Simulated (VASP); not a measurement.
# Si in VASP: single point with r2SCAN

Aim: the single point of Si with r2SCAN.

Everything below comes from runs of VASP 6.6.1. Logs are shortened: lines on timing, memory, paths and dates and some standing lists are left out, and cuts for length are marked.

### Step 1. The cell of the first run

The typed cell holds 8 atoms: a = 7.183 Å, b = 7.182 Å, c = 6.339 Å, α = 96.56°, β = 96.56°, γ = 31.07°.

### Step 2. Single point, r2SCAN

Contents of POSCAR:

```
Si
1.0
    6.9202371946     -1.9238888976     -0.0024985984
    6.9201735687      1.9233647732     -0.0024704166
   -0.7498437189     -0.0000090863      6.2941522011
Si
8
Direct
    0.0555688587      0.0556037931      0.8741503049
    0.9443625933      0.9444623514      0.1258535534
    0.5590029806      0.5590506978      0.6534053134
    0.4409160868      0.4410330394      0.3466006936
    0.2129722457      0.2126586872      0.0574375181
    0.7873275286      0.7870398313      0.9425586841
    0.7270223738      0.7271724985      0.5854987166
    0.2728273325      0.2729791013      0.4144952158
```

Contents of INCAR.step1:

```
PREC = Accurate
ENCUT = 520
ISMEAR = 0
SIGMA = 0.05
LREAL = False
LASPH = True
NELM = 60
NBANDS = 26
GGA = PE
ALGO = Normal
EDIFF = 1E-4
LWAVE = True
LCHARG = False
```

Contents of INCAR.step2:

```
PREC = Accurate
ENCUT = 520
EDIFF = 1E-6
ISMEAR = 0
SIGMA = 0.05
LREAL = False
LASPH = True
NELM = 60
ALGO = Normal
ISIF = 2
LWAVE = False
LCHARG = False
METAGGA = R2SCAN
LMIXTAU = True
NBANDS = 26
ISTART = 1
```

Contents of KPOINTS:

```
Automatic mesh
0
Gamma
  8 8 4
```

Potentials or basis: VASP PAW PBE potentials, release 64 (Si).

On the command line:

```sh
cat potpaw_PBE.64/Si/POTCAR > POTCAR
cp INCAR.step1 INCAR
mpirun -np 1 vasp_std > vasp.out
cp INCAR.step2 INCAR
mpirun -np 1 vasp_std > vasp.out
```

OUTCAR:

```text
PREC = Accurate
   ENCUT = 520
   EDIFF = 1E-6
   ISMEAR = 0
   LREAL = False
   LASPH = True
   NELM = 60
   ISIF = 2
   METAGGA = R2SCAN
   ISTART = 1

 ion  position               nearest neighbor table
   1  0.056  0.056  0.874-   5 2.34   2 2.34   3 2.38   3 2.38
   2  0.944  0.944  0.126-   6 2.34   1 2.34   4 2.38   4 2.38
   3  0.559  0.559  0.653-   1 2.38   1 2.38   4 2.39   7 2.42
   4  0.441  0.441  0.347-   2 2.38   2 2.38   3 2.39   8 2.42
   5  0.213  0.213  0.057-   8 2.32   6 2.34   6 2.34   1 2.34
   6  0.787  0.787  0.943-   7 2.32   5 2.34   5 2.34   2 2.34
   7  0.727  0.727  0.585-   6 2.32   8 2.33   8 2.33   3 2.42
   8  0.273  0.273  0.414-   5 2.32   7 2.33   7 2.33   4 2.42

  LATTYP: Found a triclinic cell.
 ALAT       =     7.1826901341
 B/A-ratio  =     2.0219407536
 C/A-ratio  =     0.5356285179
 COS(alpha) =     0.0000484497
 COS(beta)  =     0.2678666804
 COS(gamma) =     0.8682930585

  Lattice vectors:

 A1 = (   6.9202371946,  -1.9238888976,  -0.0024985984)
 A2 = (  13.0905670444,  -0.0005332107,   6.2891831861)
 A3 = (   0.0000636259,  -3.8472536708,  -0.0000281818)

Analysis of symmetry for initial positions (statically):
=====================================================================
 Subroutine PRICEL returns:
 Original cell was already a primitive cell.

 Routine SETGRP: Setting up the symmetry group for a
 triclinic supercell.

 Subroutine GETGRP returns: Found  1 space group operations
 (whereof  1 operations were pure point group operations)
 out of a pool of  2 trial point group operations.

The static configuration has the point symmetry C_1 .

Analysis of symmetry for dynamics (positions and initial velocities):
=====================================================================
 Subroutine PRICEL returns:
 Original cell was already a primitive cell.

 Routine SETGRP: Setting up the symmetry group for a
 triclinic supercell.

 Subroutine GETGRP returns: Found  1 space group operations
 (whereof  1 operations were pure point group operations)
 out of a pool of  2 trial point group operations.

The dynamic configuration has the point symmetry C_1 .

 Subroutine INISYM returns: Found  1 space group operations
 (whereof  1 operations are pure point group operations),
 and found     1 'primitive' translations

----------------------------------------------------------------------------------------

                                     Primitive cell

  volume of cell :     167.5670

  direct lattice vectors                    reciprocal lattice vectors
     6.920237195 -1.923888898 -0.002498598     0.072245438 -0.259924541  0.008606469
     6.920173569  1.923364773 -0.002470417     0.072265125  0.259926805  0.008609565
    -0.749843719 -0.000009086  6.294152201     0.000057043 -0.000001163  0.158884428

  length of vectors
     7.182690134  7.182488453  6.338660547     0.269915249  0.269922798  0.158884438

  position of ions in fractional coordinates (direct lattice)
     0.055568859  0.055603793  0.874150305
     0.944362593  0.944462351  0.125853553
     0.559002981  0.559050698  0.653405313
     0.440916087  0.441033039  0.346600694
     0.212972246  0.212658687  0.057437518
     0.787327529  0.787039831  0.942558684
     0.727022374  0.727172499  0.585498717
     0.272827333  0.272979101  0.414495216

  ion indices of the primitive-cell ions
   primitive index   ion index
                 1           1
                 2           2
                 3           3
                 4           4
                 5           5
                 6           6
[... 25 lines left out ...]
|                                                                             |
|           W    W    AA    RRRRR   N    N  II  N    N   GGGG   !!!           |
|           W    W   A  A   R    R  NN   N  II  NN   N  G    G  !!!           |
|           W    W  A    A  R    R  N N  N  II  N N  N  G       !!!           |
|           W WW W  AAAAAA  RRRRR   N  N N  II  N  N N  G  GGG   !            |
|           WW  WW  A    A  R   R   N   NN  II  N   NN  G    G                |
|           W    W  A    A  R    R  N    N  II  N    N   GGGG   !!!           |
|                                                                             |
|     Your reciprocal lattice and k-lattice belong to different lattice       |
|     classes:                                                                |
|                                                                             |
|        The reciprocal lattice is triclinic,                                 |
|        whereas your k-lattice is base-centered monoclinic.                  |
|                                                                             |
|     Results are often still useful ...                                      |
|                                                                             |
 -----------------------------------------------------------------------------

 Subroutine IBZKPT returns following result:
 ===========================================

 Found    132 irreducible k-points:

 Following reciprocal coordinates:
            Coordinates               Weight
  0.000000  0.000000  0.000000      1.000000
  0.125000  0.000000  0.000000      2.000000
  0.250000  0.000000  0.000000      2.000000
  0.375000  0.000000  0.000000      2.000000
  0.500000  0.000000  0.000000      1.000000
 -0.000000  0.125000  0.000000      2.000000
[... 16 lines left out ...]
  0.125000  0.375000  0.000000      2.000000
  0.250000  0.375000  0.000000      2.000000
 [... further k-points ...]
   k-points           NKPTS =    132   k-points in BZ     NKDIM =    132   number of bands    NBANDS=     26
   number of dos      NEDOS =    301   number of ions     NIONS =      8
   total plane-waves  NPLWV = 139968
   dimension x,y,z NGX =    54 NGY =   54 NGZ =   48
   dimension x,y,z NGXF=   108 NGYF=  108 NGZF=   96
   ions per type =               8
   NGX,Y,Z   is equivalent  to a cutoff of  12.50, 12.50, 12.59 a.u.
   NGXF,Y,Z  is equivalent  to a cutoff of  25.00, 25.00, 25.18 a.u.
 SYSTEM =  unknown system
   PREC   = accura    normal or accurate (medium, high low for compatibility)
   ISTART =      1    job   : 0-new  1-cont  2-samecut
   ICHARG =      0    charge: 1-file 2-atom 10-const
   ISPIN  =      1    spin polarized calculation?
   LNONCOLLINEAR =      F non collinear calculations
   LSORBIT =      F    spin-orbit coupling
   LASPH  =      T    aspherical Exc in radial PAW
   ENCUT  =  520.0 eV  38.22 Ry    6.18 a.u.  13.36 13.35 11.79*2*pi/ulx,y,z
   NELM   =     60;   NELMIN=  2; NELMDL=  0     # of ELM steps
   EDIFF  = 0.1E-05   stopping-criterion for ELM
   LREAL  =      F    real-space projection
   EDIFFG = 0.1E-04   stopping-criterion for IOM
   NSW    =      0    number of steps for IOM
   IBRION =     -1    ionic relax: 0-MD 1-quasi-New 2-CG
   NFREE  =      0    steps in history (QN), initial steepest desc. (CG)
   ISIF   =      2    stress and relaxation
   ISYM   =      2    0-nonsym 1-usesym 2-fastsym
   POTIM  = 0.5000    time-step for ionic-motion
   TEBEG  =    0.0;   TEEND  =   0.0 temperature during run
   PSTRESS=    0.0 pullay stress
   NELECT =      32.0000    total number of electrons
   NUPDOWN=      -1.0000    fix difference up-down
   EMIN   =  10.00;   EMAX   =-10.00  energy-range for DOS
   EFERMI =   0.00;   METHOD = LEGACY
   ISMEAR =     0;   SIGMA  =   0.05  broadening in eV -4-tet -1-fermi 0-gaus
   EFERMI_NEDOS =   21; number of points for ismear=-14 and -15
   IALGO  =     38    algorithm
   IMIX   =      4    mixing-type and parameters
     AMIX     =   0.40;   BMIX     =  1.00
     AMIX_MAG =   1.60;   BMIX_MAG =  1.00
  volume/ion in A,a.u.               =      20.95       141.35
  Fermi-wavevector in a.u.,A,eV,Ry     =   0.942747  1.781534 12.092486  0.888773
  Thomas-Fermi vector in A             =   2.070387
   LORBIT       =      0    0 simple, 1 ext, 2 COOP (PROOUT), +10 PAW based schemes
   METAGGA = R2SCAN    functional components
   LHFCALC =     F    Hartree Fock is set to
   AEXX    =    0.0000 exact exchange contribution
   IVDW    =     0    specifies the selected vdW correction
   LEPSILON=     F    determine dielectric tensor
   LRPA    =     F    only Hartree local field effects (RPA)
 non-spin polarized calculation
 Gauss-broadening in eV      SIGMA  =   0.05
  energy-cutoff  :      520.00
  volume of cell :      167.57
 maximum number of plane-waves:      4532
 NGX is ok and might be reduce to    54

 number of electron      32.0000000 magnetization

 Free energy of the ion-electron system (eV)
  ---------------------------------------------------
  ext. energy  EPLUGINS =         0.00000000
  ---------------------------------------------------
  free energy    TOTEN  =       -69.53438298 eV

  energy without entropy =      -69.53438298  energy(sigma->0) =      -69.53438298

 E-fermi :   5.7004     XC(G=0):  -9.5988

 val. band max:        5.4942483198   @ k =   0.0000   0.0000   0.0000
 cond. band min:       5.9303483882   @ k =   0.5000   0.5000   0.5000
 fundamental gap:      0.4361000685
 Fermi energy:         5.7004447381

 k-point     1 :       0.0000    0.0000    0.0000
  band No.  band energies     occupation
      1      -7.2468      2.00000
      2      -4.8913      2.00000
      3      -4.6448      2.00000
      4      -4.0787      2.00000
      5      -2.1253      2.00000
      6      -1.5587      2.00000
[... 685 lines left out ...]
     25       9.5397      0.00000
     26       9.6788      0.00000

 [... further k-points ...]

------------------------ aborting loop because EDIFF is reached ----------------------------------------

  FORCE on cell =-STRESS in cart. coord.  units (eV):
  Direction    XX          YY          ZZ          XY          YZ          ZX
  --------------------------------------------------------------------------------------
  -------------------------------------------------------------------------------------
  Total       -0.1808468     -0.2081003     -0.2296395      0.0025971     -0.0008369      0.0169317
  in kB       -1.7291508     -1.9897331     -2.1956783      0.0248321     -0.0080024      0.1618906
  external PRESSURE =      -1.9715207 kB  Pullay stress =       0.0000000 kB

 VOLUME and BASIS-vectors are now :
 -----------------------------------------------------------------------------
  energy-cutoff  :      520.00
  volume of cell :      167.57
      direct lattice vectors                 reciprocal lattice vectors
     6.920237195 -1.923888898 -0.002498598     0.072245438 -0.259924541  0.008606469
     6.920173569  1.923364773 -0.002470417     0.072265125  0.259926805  0.008609565
    -0.749843719 -0.000009086  6.294152201     0.000057043 -0.000001163  0.158884428

 POSITION                                       TOTAL-FORCE (eV/Angst)
 -----------------------------------------------------------------------------------
      0.11386      0.00003      5.50176         0.008400     -0.000117      0.005259
     12.97669     -0.00030      0.78745        -0.008403     -0.000028     -0.005290
      7.24721     -0.00021      4.10985        -0.000866      0.000175      0.010966
      5.84337     -0.00001      2.17937         0.000820     -0.000357     -0.011157
      2.90238     -0.00072      0.36046         0.007924      0.000581     -0.010903
     10.18817     -0.00097      5.92870        -0.007789      0.000694      0.010932
      9.62429     -0.00010      3.68161         0.000481     -0.000789      0.006236
      3.46629      0.00015      2.60754        -0.000567     -0.000160     -0.006043
 -----------------------------------------------------------------------------------
    total drift:                                0.000000      0.000003     -0.000001

  FREE ENERGIE OF THE ION-ELECTRON SYSTEM (eV)
  ---------------------------------------------------
  free  energy   TOTEN  =       -69.5343829790 eV

  energy  without entropy=      -69.5343829790  energy(sigma->0) =      -69.53438298
```

Run time: 83 min. Hardware: 1 thread of Intel Xeon 8259CL, shared host; peak memory 0.64 GiB.

What came out:

- Free energy: -69.5344 eV
- Pressure: -0.2 GPa
- Largest force: 0.013 eV/Å
- Band gap on the k mesh: 0.44 eV (least direct gap 0.74 eV)

Forces in eV/Å, atoms in the order of the input:
```
Si   0.008  0.000  0.005
Si  -0.008  0.000 -0.005
Si  -0.001  0.000  0.011
Si   0.001  0.000 -0.011
Si   0.008  0.001 -0.011
Si  -0.008  0.001  0.011
Si   0.000 -0.001  0.006
Si  -0.001  0.000 -0.006
```

Levels at points of the mesh, in eV from the valence-band top:
```
           k point  band 12  band 13  band 14  band 15  band 16  band 17  band 18  band 19  band 20  band 21
(0.00, 0.00, 0.00)    -1.23    -0.94    -0.79    -0.38     0.00     0.74     1.76     1.86     2.26     2.40
(0.50, 0.00, 0.00)    -3.37    -3.06    -2.94    -2.31    -2.01     1.01     1.76     2.07     2.83     3.30
(0.00, 0.50, 0.00)    -3.37    -3.06    -2.94    -2.31    -2.01     1.01     1.76     2.06     2.83     3.30
(0.50, 0.50, 0.00)    -1.70    -1.51    -1.18    -0.83    -0.43     0.58     1.42     2.42     2.60     2.61
(0.00, 0.00, 0.50)    -2.29    -1.52    -1.38    -1.11    -1.00     1.11     1.52     2.04     2.80     2.84
(0.50, 0.00, 0.50)    -3.31    -2.33    -2.08    -1.86    -1.53     1.24     1.64     1.78     1.97     2.66
(0.00, 0.50, 0.50)    -3.31    -2.33    -2.08    -1.86    -1.53     1.24     1.64     1.78     1.97     2.66
(0.50, 0.50, 0.50)    -2.44    -2.18    -1.59    -1.22    -0.83     0.44     1.50     1.60     2.53     3.22
```

Caveat: the PAW data sets were made with another functional, which shifts forces and pressure a little. A k mesh can miss the band edges.
